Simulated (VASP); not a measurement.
Si48H20CO, 70 atoms in the cell. The cell holds a slab with vacuum, 70 atoms: a = 10.862 Å, b = 10.862 Å, c = 23.428 Å, α = 90.00°, β = 90.00°, γ = 90.00°. 

| Quantity | Value |
| --- | --- |
| Program | VASP 6.6.1 |
| Task | single point |
| Functional | PBE |
| Potentials or basis | VASP PAW PBE potentials, release 64 (Si, H, O, C) |
| Cutoff | 520 eV |
| k mesh | 1 × 1 × 1 |
| Occupations | gaussian, width 0.03 eV |
| Spin | no spin polarisation |
| Dipole correction | no |
| Further INCAR settings | LREAL = Auto; ALGO = Normal; EDIFF = 1e-06; NBANDS = 152; NELMDL = -8 |

Potentials or basis: VASP PAW PBE potentials, release 64 (Si, H, O, C).

The run is started by

```sh
$ cat potpaw_PBE.64/Si/POTCAR potpaw_PBE.64/H/POTCAR potpaw_PBE.64/O/POTCAR potpaw_PBE.64/C/POTCAR > POTCAR
$ mpirun -np 1 vasp_gam > vasp.out
```

Hardware: 1 thread of Oxide Virtual Turin-like Processor, on a shared host.

**Question.** Estimate the wall time of this run.

**Answer.** Wall time 16 min on 1 thread of Oxide Virtual Turin-like Processor, with other jobs on the host, peak memory 2 GiB. Counts: scf iterations 33, k points 1.
